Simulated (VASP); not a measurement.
# SiO2 in VASP: further runs

The runs below take SiO2 through single point, with PBEsol.

Everything below comes from runs of VASP 6.6.1. Logs are shortened: lines on timing, memory, paths and dates and some standing lists are left out, and cuts for length are marked.

### 1 The cell of the first run

It takes space group R32 (No. 155, trigonal). Conventional cell: a = 7.995 Å, b = 7.995 Å, c = 7.862 Å, α = 90.00°, β = 90.00°, γ = 120.00°. Si (site symmetry 2) has 4 O at 1.62 to 1.63 Å within 2.2 Å. Within 2.2 Å of O (site symmetry 2) lie 2 Si at 1.63 Å. Within 2.2 Å of O (site symmetry 2) lie 2 Si at 1.62 Å.

### 2 Single point, PBEsol

INCAR reads:

```
PREC = Accurate ; ENCUT = 600
EDIFF = 1E-6 ; ISMEAR = 0
SIGMA = 0.02 ; LREAL = False
LASPH = True ; NELM = 120
ALGO = Normal ; ISIF = 2
LWAVE = False ; LCHARG = False
GGA = PS ; NBANDS = 34
GGA_COMPAT = False
```

KPOINTS reads:

```
Automatic mesh
0
Gamma
  6 6 6
```

POSCAR reads:

```
SiO2
1.0
    3.9972591625      2.3078186535      2.6207600033
   -3.9972591625      2.3078186535      2.6207600033
    0.0000000000     -4.6156373070      2.6207600033
Si O
3 6
Direct
    0.7148240448      0.2851759552      0.5000000000
    0.5000000000      0.7148240448      0.2851759552
    0.2851759552      0.5000000000      0.7148240448
    0.3089712525      0.6910287475      0.5000000000
    0.5000000000      0.3089712525      0.6910287475
    0.6910287475      0.5000000000      0.3089712525
    0.0000000000      0.3336112392      0.6663887608
    0.6663887608      0.0000000000      0.3336112392
    0.3336112392      0.6663887608      0.0000000000
```

Potentials or basis: VASP PAW PBE potentials, release 64 (Si, O).

Run with:

```console
$ cat potpaw_PBE.64/Si/POTCAR potpaw_PBE.64/O/POTCAR > POTCAR
$ mpirun -np 1 vasp_std > vasp.out
```

OUTCAR:

```text
PREC = Accurate
   ENCUT = 600
   EDIFF = 1E-6
   ISMEAR = 0
   LREAL = False
   LASPH = True
   NELM = 120
   ISIF = 2
   GGA = PS

 ion  position               nearest neighbor table
   1  0.715  0.285  0.500-   7 1.62   8 1.62   5 1.63   6 1.63   2 2.97   3 2.97   3 3.09   2 3.09

   2  0.500  0.715  0.285-   8 1.62   9 1.62   6 1.63   4 1.63   1 2.97   3 2.97   1 3.09   3 3.09

   3  0.285  0.500  0.715-   7 1.62   9 1.62   5 1.63   4 1.63   1 2.97   2 2.97   1 3.09   2 3.09

   4  0.309  0.691  0.500-   2 1.63   3 1.63
   5  0.500  0.309  0.691-   3 1.63   1 1.63
   6  0.691  0.500  0.309-   2 1.63   1 1.63
   7  0.000  0.334  0.666-   1 1.62   3 1.62
   8  0.666  0.000  0.334-   1 1.62   2 1.62
   9  0.334  0.666  0.000-   2 1.62   3 1.62

  LATTYP: Found a trigonal (rhomboedric) cell.
 ALAT       =     5.3077764407
 COS(alpha) =    -0.1343037403

  Lattice vectors:

 A1 = (   3.9972591625,   2.3078186535,   2.6207600033)
 A2 = (  -3.9972591625,   2.3078186535,   2.6207600033)
 A3 = (   0.0000000000,  -4.6156373070,   2.6207600033)

Analysis of symmetry for initial positions (statically):
=====================================================================
 Subroutine PRICEL returns:
 Original cell was already a primitive cell.

 Routine SETGRP: Setting up the symmetry group for a
 trigonal (rhombohedral) supercell.

 Subroutine GETGRP returns: Found  6 space group operations
 (whereof  6 operations were pure point group operations)
 out of a pool of 12 trial point group operations.

The static configuration has the point symmetry D_3 .

Analysis of symmetry for dynamics (positions and initial velocities):
=====================================================================
 Subroutine PRICEL returns:
 Original cell was already a primitive cell.

 Routine SETGRP: Setting up the symmetry group for a
 trigonal (rhombohedral) supercell.

 Subroutine GETGRP returns: Found  6 space group operations
 (whereof  6 operations were pure point group operations)
 out of a pool of 12 trial point group operations.

The dynamic configuration has the point symmetry D_3 .

 Subroutine INISYM returns: Found  6 space group operations
 (whereof  6 operations are pure point group operations),
 and found     1 'primitive' translations

----------------------------------------------------------------------------------------

                                     Primitive cell

  volume of cell :     145.0583

  direct lattice vectors                    reciprocal lattice vectors
     3.997259162  2.307818654  2.620760003     0.125085710  0.072218268  0.127189568
    -3.997259162  2.307818654  2.620760003    -0.125085710  0.072218268  0.127189568
     0.000000000 -4.615637307  2.620760003     0.000000000 -0.144436537  0.127189568

  length of vectors
     5.307776441  5.307776441  5.307776441     0.192455448  0.192455448  0.192455448

  position of ions in fractional coordinates (direct lattice)
     0.714824045  0.285175955  0.500000000
     0.500000000  0.714824045  0.285175955
     0.285175955  0.500000000  0.714824045
     0.308971253  0.691028747  0.500000000
     0.500000000  0.308971253  0.691028747
     0.691028747  0.500000000  0.308971253
     0.000000000  0.333611239  0.666388761
     0.666388761  0.000000000  0.333611239
     0.333611239  0.666388761  0.000000000

  ion indices of the primitive-cell ions
   primitive index   ion index
                 1           1
                 2           2
                 3           3
                 4           4
                 5           5
                 6           6
                 7           7
                 8           8
                 9           9

----------------------------------------------------------------------------------------

 KPOINTS: Automatic mesh

Automatic generation of k-mesh.
 Grid dimensions read from file:
 generate k-points for:    6    6    6

 Generating k-lattice:

  Cartesian coordinates                     Fractional coordinates (reciprocal lattice)
     0.020847618  0.012036378  0.021198261     0.166666667 -0.000000000  0.000000000
    -0.020847618  0.012036378  0.021198261    -0.000000000  0.166666667  0.000000000
     0.000000000 -0.024072756  0.021198261     0.000000000  0.000000000  0.166666667

  Length of vectors
     0.032075908  0.032075908  0.032075908

  Shift w.r.t. Gamma in fractional coordinates (k-lattice)
     0.000000000  0.000000000  0.000000000

 Subroutine IBZKPT returns following result:
 ===========================================

 Found     32 irreducible k-points:

 Following reciprocal coordinates:
            Coordinates               Weight
  0.000000  0.000000  0.000000      1.000000
  0.166667  0.000000  0.000000      6.000000
  0.333333 -0.000000  0.000000      6.000000
  0.500000  0.000000  0.000000      3.000000
  0.166667  0.166667  0.000000      6.000000
  0.333333  0.166667  0.000000     12.000000
[... 16 lines left out ...]
  0.500000  0.500000  0.166667      6.000000
 -0.333333  0.500000  0.166667     12.000000
 [... further k-points ...]
   k-points           NKPTS =     32   k-points in BZ     NKDIM =     32   number of bands    NBANDS=     34
   number of dos      NEDOS =    301   number of ions     NIONS =      9
   total plane-waves  NPLWV =  74088
   dimension x,y,z NGX =    42 NGY =   42 NGZ =   42
   dimension x,y,z NGXF=    84 NGYF=   84 NGZF=   84
   ions per type =               3   6
   NGX,Y,Z   is equivalent  to a cutoff of  13.15, 13.15, 13.15 a.u.
   NGXF,Y,Z  is equivalent  to a cutoff of  26.31, 26.31, 26.31 a.u.
 SYSTEM =  unknown system
   PREC   = accura    normal or accurate (medium, high low for compatibility)
   ISTART =      0    job   : 0-new  1-cont  2-samecut
   ICHARG =      2    charge: 1-file 2-atom 10-const
   ISPIN  =      1    spin polarized calculation?
   LNONCOLLINEAR =      F non collinear calculations
   LSORBIT =      F    spin-orbit coupling
   LASPH  =      T    aspherical Exc in radial PAW
   ENCUT  =  600.0 eV  44.10 Ry    6.64 a.u.  10.60 10.60 10.60*2*pi/ulx,y,z
   NELM   =    120;   NELMIN=  2; NELMDL= -5     # of ELM steps
   EDIFF  = 0.1E-05   stopping-criterion for ELM
   LREAL  =      F    real-space projection
   EDIFFG = 0.1E-04   stopping-criterion for IOM
   NSW    =      0    number of steps for IOM
   IBRION =     -1    ionic relax: 0-MD 1-quasi-New 2-CG
   NFREE  =      0    steps in history (QN), initial steepest desc. (CG)
   ISIF   =      2    stress and relaxation
   ISYM   =      2    0-nonsym 1-usesym 2-fastsym
   POTIM  = 0.5000    time-step for ionic-motion
   TEBEG  =    0.0;   TEEND  =   0.0 temperature during run
   PSTRESS=    0.0 pullay stress
   NELECT =      48.0000    total number of electrons
   NUPDOWN=      -1.0000    fix difference up-down
   EMIN   =  10.00;   EMAX   =-10.00  energy-range for DOS
   EFERMI =   0.00;   METHOD = LEGACY
   ISMEAR =     0;   SIGMA  =   0.02  broadening in eV -4-tet -1-fermi 0-gaus
   EFERMI_NEDOS =   21; number of points for ismear=-14 and -15
   IALGO  =     38    algorithm
   IMIX   =      4    mixing-type and parameters
     AMIX     =   0.40;   BMIX     =  1.00
     AMIX_MAG =   1.60;   BMIX_MAG =  1.00
  volume/ion in A,a.u.               =      16.12       108.77
  Fermi-wavevector in a.u.,A,eV,Ry     =   1.132334  2.139800 17.445111  1.282179
  Thomas-Fermi vector in A             =   2.269035
   LORBIT       =      0    0 simple, 1 ext, 2 COOP (PROOUT), +10 PAW based schemes
   GGA     = PS    functional components
   LHFCALC =     F    Hartree Fock is set to
   AEXX    =    0.0000 exact exchange contribution
   IVDW    =     0    specifies the selected vdW correction
   LEPSILON=     F    determine dielectric tensor
   LRPA    =     F    only Hartree local field effects (RPA)
 non-spin polarized calculation
 Gauss-broadening in eV      SIGMA  =   0.02
  energy-cutoff  :      600.00
  volume of cell :      145.06
 maximum number of plane-waves:      4861
   NGX = 21   NGY = 21   NGZ = 21

 number of electron      47.9999971 magnetization

 Free energy of the ion-electron system (eV)
  ---------------------------------------------------
  ext. energy  EPLUGINS =         0.00000000
  ---------------------------------------------------
  free energy    TOTEN  =       -73.81612468 eV

  energy without entropy =      -73.81612468  energy(sigma->0) =      -73.81612468

 E-fermi :  -0.8182     XC(G=0):  -7.8533

 val. band max:       -0.9476525042   @ k =   0.0000   0.0000   0.0000
 cond. band min:       4.7074154451   @ k =   0.0000   0.0000   0.0000
 fundamental gap:      5.6550679493
 Fermi energy:        -0.8181808465

 k-point     1 :       0.0000    0.0000    0.0000
  band No.  band energies     occupation
      1     -20.1943      2.00000
      2     -18.6208      2.00000
      3     -18.6208      2.00000
      4     -18.2068      2.00000
      5     -18.0639      2.00000
      6     -18.0639      2.00000
[... 26 lines left out ...]
     33      10.0750      0.00000
     34      10.1328      0.00000

 k-point     2 :       0.1667    0.0000    0.0000
  band No.  band energies     occupation
      1     -20.1474      2.00000
      2     -18.8522      2.00000
      3     -18.4712      2.00000
      4     -18.1901      2.00000
      5     -18.0914      2.00000
      6     -18.0316      2.00000
[... 26 lines left out ...]
     33      10.0504      0.00000
     34      10.1983      0.00000

 k-point     3 :       0.3333   -0.0000    0.0000
  band No.  band energies     occupation
      1     -20.0313      2.00000
      2     -19.1035      2.00000
      3     -18.4068      2.00000
      4     -18.1459      2.00000
      5     -18.1052      2.00000
      6     -18.0180      2.00000
[... 26 lines left out ...]
     33      10.2113      0.00000
     34      10.2364      0.00000

 k-point     4 :       0.5000    0.0000    0.0000
  band No.  band energies     occupation
      1     -19.9530      2.00000
      2     -19.2318      2.00000
      3     -18.3919      2.00000
      4     -18.1128      2.00000
      5     -18.1125      2.00000
      6     -18.0222      2.00000
[... 26 lines left out ...]
     33      10.0977      0.00000
     34      10.5405      0.00000

 k-point     5 :       0.1667    0.1667    0.0000
  band No.  band energies     occupation
      1     -20.0816      2.00000
      2     -19.0369      2.00000
      3     -18.3856      2.00000
      4     -18.1657      2.00000
      5     -18.1128      2.00000
      6     -18.0102      2.00000
[... 621 lines left out ...]
 k-point    22 :      -0.1667    0.3333    0.1667
  band No.  band energies     occupation
      1     -19.9533      2.00000
      2     -19.1124      2.00000
      3     -18.5670      2.00000
      4     -18.1217      2.00000
      5     -18.0819      2.00000
      6     -18.0163      2.00000
[... 26 lines left out ...]
     33      10.2123      0.00000
     34      10.4757      0.00000

 k-point    23 :       0.5000    0.5000    0.1667
  band No.  band energies     occupation
      1     -19.6878      2.00000
      2     -19.2865      2.00000
      3     -18.7754      2.00000
      4     -18.1315      2.00000
      5     -18.0383      2.00000
      6     -18.0139      2.00000
[... 26 lines left out ...]
     33      10.6978      0.00000
     34      10.9039      0.00000

 k-point    24 :      -0.3333    0.5000    0.1667
  band No.  band energies     occupation
      1     -19.7656      2.00000
      2     -19.2510      2.00000
      3     -18.7074      2.00000
      4     -18.1217      2.00000
      5     -18.0398      2.00000
      6     -18.0257      2.00000
[... 26 lines left out ...]
     33      10.6506      0.00000
     34      10.8028      0.00000

 [... further k-points ...]

------------------------ aborting loop because EDIFF is reached ----------------------------------------

  FORCE on cell =-STRESS in cart. coord.  units (eV):
  Direction    XX          YY          ZZ          XY          YZ          ZX
  --------------------------------------------------------------------------------------
  -------------------------------------------------------------------------------------
  Total        0.2819378      0.2819378      0.2791675      0.0000000      0.0000000      0.0000000
  in kB        3.1140204      3.1140204      3.0834220      0.0000000      0.0000000      0.0000000
  external PRESSURE =       3.1038209 kB  Pullay stress =       0.0000000 kB

 VOLUME and BASIS-vectors are now :
 -----------------------------------------------------------------------------
  energy-cutoff  :      600.00
  volume of cell :      145.06
      direct lattice vectors                 reciprocal lattice vectors
     3.997259162  2.307818654  2.620760003     0.125085710  0.072218268  0.127189568
    -3.997259162  2.307818654  2.620760003    -0.125085710  0.072218268  0.127189568
     0.000000000 -4.615637307  2.620760003     0.000000000 -0.144436537  0.127189568

 POSITION                                       TOTAL-FORCE (eV/Angst)
 -----------------------------------------------------------------------------------
      1.71741      0.00000      3.93114         0.070086      0.000000     -0.000000
     -0.85871      1.48732      3.93114        -0.035043      0.060696      0.000000
     -0.85871     -1.48732      3.93114        -0.035043     -0.060696      0.000000
     -1.52718      0.00000      3.93114        -0.028644      0.000000      0.000000
      0.76359     -1.32258      3.93114         0.014322     -0.024806      0.000000
      0.76359      1.32258      3.93114         0.014322      0.024806      0.000000
     -1.33353     -2.30589      2.62076         0.005374     -0.009308      0.000000
      2.66373     -0.00192      2.62076         0.005374      0.009308      0.000000
     -1.33020      2.30782      2.62076        -0.010747     -0.000000     -0.000000
 -----------------------------------------------------------------------------------
    total drift:                                0.000000     -0.000000      0.000000

  FREE ENERGIE OF THE ION-ELECTRON SYSTEM (eV)
  ---------------------------------------------------
  free  energy   TOTEN  =       -73.8161246759 eV

  energy  without entropy=      -73.8161246759  energy(sigma->0) =      -73.81612468
```

Wall time 3.2 min (1 thread of Oxide Virtual Turin-like, shared host); peak memory 0.29 GiB.

Results:

```yaml
Free_energy: -73.8161 eV
Pressure: 0.3 GPa
Largest_force: 0.070 eV/Å
Band_gap_on_the_k_mesh: 5.66 eV
```

Forces in eV/Å, atoms in the order of the input:
```
Si   0.070  0.000  0.000
Si  -0.035  0.061  0.000
Si  -0.035 -0.061  0.000
O   -0.029  0.000  0.000
O    0.014 -0.025  0.000
O    0.014  0.025  0.000
O    0.005 -0.009  0.000
O    0.005  0.009  0.000
O   -0.011  0.000  0.000
```

Levels at points of the mesh, in eV from the valence-band top:
| k point | band 20 | band 21 | band 22 | band 23 | band 24 | band 25 | band 26 | band 27 | band 28 | band 29 |
| --- | --- | --- | --- | --- | --- | --- | --- | --- | --- | --- |
| (0.00, 0.00, 0.00) | -0.86 | -0.86 | -0.37 | -0.37 | 0.00 | 5.66 | 9.14 | 9.26 | 9.26 | 9.26 |
| (0.50, 0.00, 0.00) | -1.09 | -0.89 | -0.80 | -0.29 | -0.05 | 7.21 | 7.84 | 8.74 | 9.44 | 10.22 |
| (0.50, 0.50, 0.00) | -1.06 | -0.97 | -0.81 | -0.45 | -0.16 | 7.93 | 8.53 | 8.85 | 9.02 | 9.57 |
| (0.50, 0.50, 0.50) | -1.01 | -1.01 | -0.99 | -0.80 | -0.80 | 8.78 | 9.11 | 9.31 | 9.31 | 10.13 |

Caveat: the PAW data sets were made with another functional, which shifts forces and pressure a little. A k mesh can miss the band edges.

(Continued in part 2 of 2.)
